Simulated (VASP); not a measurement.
Runs of VASP 6.6.1 on SiC. The structure is that of space group Fm-3m (No. 225), or close to it. The cells are those of the table. 

```tsv
task	cell	smearing	gap on the mesh (eV)	pressure (GPa)
relaxation of cell and atoms	relaxed to 250 GPa from a = 2.530 Å, angles 60.0°, 2 atoms	gaussian 0.02 eV	(a)	250.0
single point	a = 2.748 Å, angles 60.0°, 2 atoms	gaussian 0.1 eV	none	30.6
relaxation of cell and atoms	relaxed to 187.5 GPa from a = 2.595 Å, angles 60.0°, 2 atoms	gaussian 0.02 eV	0.52	187.5
relaxation of cell and atoms	relaxed to 125 GPa from a = 2.595 Å, angles 60.0°, 2 atoms	gaussian 0.02 eV	1.00	125.0
relaxation of cell and atoms	relaxed to 30 GPa from a = 2.663 Å, angles 60.0°, 2 atoms	gaussian 0.02 eV	none	30.0
```

Alike in all rows: level LDA; potentials or basis VASP PAW LDA potentials, release 64 (C, Si); no spin polarisation; k mesh 16 × 16 × 16; cutoff (eV) 600.

Question: Fill in the values left out.

Answer: (a) 0.10.

Caveats: the cell is relaxed towards a set pressure, so the run minimises the enthalpy, not the energy (at least some runs); semilocal functionals underestimate gaps, and a narrow one can read as zero (at least some runs); the cell stands under pressure (at least some runs).

A k mesh can miss the band edges.

A gap of «none» marks levels without a gap at the run's occupations.

Wall time of the runs with 2 atoms in the input: LDA single point, 14 s; LDA cell relaxation (4 runs), 20 to 74 s each. They ran on one MPI rank of Intel Xeon Platinum 8259CL (Skylake/Cascade Lake). Launch command: `mpirun -np 1 vasp_std > vasp.out`. This isn't a like-for-like benchmark. The hosts were shared with other jobs, which can slow a run.
